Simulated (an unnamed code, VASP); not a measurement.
# Two plane-wave programs on CaF2

```xyz
3
Lattice="3.6099 0.0000 0.0000 -1.8050 3.1263 0.0000 0.0000 0.0000 4.6273" Properties=species:S:1:pos:R:3 pbc="T T T"
Ca    0.0000    2.0842    0.5682
F     0.0000    0.0000    1.5226
F     1.8050    1.0421    4.2408
```

Alike in both runs: functional PBE; k mesh 4 × 4 × 4; occupations gaussian, width 0.15 eV; no spin polarisation.

The unnamed code relaxed the structure, and its values are those at the end. VASP's run is a single point on that final structure, the one shown.

|  | VASP | unnamed code |
| --- | --- | --- |
| version | VASP 6.6.1 | unnamed code |
| potentials or method | VASP PAW PBE potentials, release 64 (Ca_sv, F), cutoff 600 eV | scalar-relativistic, plane waves, PAW |
| valence electrons in the cell | 24 | 24 |

The unnamed code gave:

| Quantity | Value |
| --- | --- |
| gap on the k mesh at the Fermi level (eV) | 6.54 |
| least direct gap on the mesh (eV) | 6.54 |
| pressure (GPa) | 0.2 |
| rms of the force components (eV/Å) | 0.002 |

Estimate VASP's values.

gap on the k mesh at the Fermi level (eV): 6.53; least direct gap on the mesh (eV): 6.53; pressure (GPa): 0.4; rms of the force components (eV/Å): 0.019.

With one functional, cell and mesh, what is left measures potentials, basis and numerics.

The k mesh is coarse, so the values compare programs but aren't converged.

Run times:

|  | unnamed code | VASP |
| --- | --- | --- |
| wall time | 22 s | not given |
| run on | 1 thread | 1 core |
| processor | Intel Xeon at 2.7 GHz | Intel Xeon Platinum 8375C (Ice Lake) |
| launch command | `dft run input.yaml --threads 1 --pin off --max-ram 2560MiB --backend cpu --events-out ev --progress --plain --runs-dir out` | `mpirun -np 1 vasp_std > vasp.out` |

Each run was timed once on a shared host, so it is rough. The unnamed code's time covers its whole relaxation, of 17 steps. The unnamed code was a development build.
